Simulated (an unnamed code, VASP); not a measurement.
## As2CO3: VASP beside the unnamed code

The input INCAR:

```
SYSTEM = As2CO3
  PREC = Accurate
  ENCUT = 520
  EDIFF = 1E-7
  ISMEAR = 0
  SIGMA = 0.1
  LREAL = .False.
  LASPH = .True.
  NELM = 100
  ALGO = Fast
  ISIF = 2
  LWAVE = .False.
  LCHARG = .True.
  GGA = PE
  LELF = .True.
  LVHAR = .True.
  NBANDS = 25
```

KPOINTS

```
regular mesh
0
Gamma
  10 8 8
  0 0 0
```

POSCAR

```
As2CO3
1.0
    3.8647126653      0.0000000000      0.0000000000
    0.0000000000      5.1073336632      0.0000000000
    0.0000000000      0.0000000000      5.8563420829
As C O
2 1 3
Direct
    0.0000000000      0.0000000000      0.5000000000
    0.0000000000      0.0000000000      0.0000000000
    0.5000000000      0.0000000000      0.5000000000
    0.0000000000      0.3283469531      0.5000000000
    0.0000000000      0.6716530469      0.5000000000
    0.0000000000      0.5000000000      0.0000000000
```

Input for the unnamed code:

```yaml
crystal:
  lattice:
    - [3.8647126653, 0.0, 0.0]
    - [0.0, 5.1073336632, 0.0]
    - [0.0, 0.0, 5.8563420829]
  atoms:
    - { symbol: As, position: [0.0, 0.0, 0.5] }
    - { symbol: As, position: [0.0, 0.0, 0.0] }
    - { symbol: C, position: [0.5, 0.0, 0.5] }
    - { symbol: O, position: [0.0, 0.3283469531, 0.5] }
    - { symbol: O, position: [0.0, 0.6716530469, 0.5] }
    - { symbol: O, position: [0.0, 0.5, 0.0] }
basis:
  ecutwfc: 420
kpoints:
  mp_grid: { grid: [10, 8, 8] }
  band_path:
    path:
      - [[0.0, 0.0, 0.0], [0.5, 0.0, 0.0], [0.5, 0.5, 0.0], [0.0, 0.5, 0.0], [0.0, 0.0, 0.0], [0.0, 0.0, 0.5], [0.5, 0.0, 0.5], [0.5, 0.5, 0.5], [0.0, 0.5, 0.5], [0.0, 0.0, 0.5]]
      - [[0.5, 0.0, 0.0], [0.5, 0.0, 0.5]]
      - [[0.0, 0.5, 0.0], [0.0, 0.5, 0.5]]
      - [[0.5, 0.5, 0.0], [0.5, 0.5, 0.5]]
    npoints: 14
hamiltonian:
  xc: pbe
scf:
  occupations: { method: gaussian, width: 0.1 }
  n_extra_bands: 15
output:
  forces: true
  stress: true
  eigenvalues: true
  populations: true
  dos: { projected: true, de: 0.02, nscf_kmesh: { grid: [12, 10, 10] } }
  bader: true
  write_density: true
  write_potential: true
  elf: true
  volumetric_format: npy
```

Alike in both runs: task single point; functional PBE; k mesh 10 × 8 × 8; occupations gaussian, width 0.1 eV; no spin polarisation.

```csv
,VASP,unnamed code
version,VASP 6.6.1,unnamed code
potentials or method,"VASP PAW PBE potentials, release 64 (As, C, O)","scalar-relativistic, plane waves, PAW"
plane-wave cutoff (eV),520,420
valence electrons in the cell,32,52
```

```csv
,VASP,unnamed code,unnamed code less VASP
gap on the k mesh at the Fermi level (eV),none,none,-
pressure (GPa),0.7,0.0,-0.74
"traceless stress, the component that is largest in VASP (GPa)",1.22,-0.01,-1.230
rms of the force components (eV/Å),0.190,0.000,-0.1892
```

Atom by atom the forces differ by 0.189 eV/Å (rms over components). A gap of «none» marks a metal or a gap that the smearing closes. With one functional, cell and mesh, what is left measures potentials, basis and numerics. VASP's potentials hold 32 valence electrons a cell and the unnamed code's 52, so a difference there can come from the potentials and not from the codes.

How long it took:

- unnamed code: 273 s of wall time on 1 thread of an Arm Neoverse N1, started by `dft run input.yaml --threads 1 --pin off --max-ram 2560MiB --backend cpu --events-out ev --progress --plain --runs-dir out`.

Each time is that of a single run on a host shared with other jobs, which can slow it. A time includes anything else that the run computed. The unnamed code was a development build. These times show the scale of the cost.
